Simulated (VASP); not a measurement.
Here is a VASP 6.6.1 calculation.

INCAR

```
SYSTEM = Si
ALGO     = Normal         ! electronic algorithm
DIPOL    = 0.5 0.5 0.372
EDIFF    = 1E-6           ! SCF threshold, eV
ENCUT    = 520            ! plane-wave cutoff, eV
GGA      = PE             ! functional
IDIPOL   = 3            
ISIF     = 2              ! what is computed and relaxed
ISMEAR   = 0              ! smearing method
IVDW     = 12             ! dispersion correction
LASPH    = .TRUE.         ! aspherical terms in the spheres
LCHARG   = .FALSE.        ! write CHGCAR
LDIPOL   = .TRUE.       
LREAL    = .FALSE.        ! projectors in reciprocal space
LWAVE    = .FALSE.        ! write WAVECAR
NBANDS   = 16             ! bands
NELM     = 100            ! most SCF steps
PREC     = Accurate       ! precision mode
SIGMA    = 0.1            ! smearing width, eV
```

KPOINTS

```
k-points
0
G
  9 9 1
  0 0 0
```

The input POSCAR:

```
Si
1.0
    3.8472023583      0.0000000000      0.0000000000
   -1.9236011791      3.3317749758      0.0000000000
    0.0000000000      0.0000000000     18.4446971457
Si
4
Direct
    0.3333333333      0.6666666667      0.2695814701
    0.6666666667      0.3333333333      0.2439725610
    0.7777777778      0.2222222222      0.4995851693
    1.1111111111     -0.1111111111      0.4739762602
```

Potentials or basis: VASP PAW PBE potentials, release 64 (Si).

Run with:

```console
$ cat potpaw_PBE.64/Si/POTCAR > POTCAR
$ mpirun -np 1 vasp_std > vasp.out
```

(1) Predict the dispersion energy per atom.

(2) Predict the largest force.

Results:

(1) -0.250 eV.

(2) 0.174 eV/Å.

Cost: the PBE+D3(BJ) single point behind this (4 atoms in its input) took 2.8 min of wall time on one MPI rank of AMD EPYC 7R43 (Zen 3). The host was shared, so the time is rough.
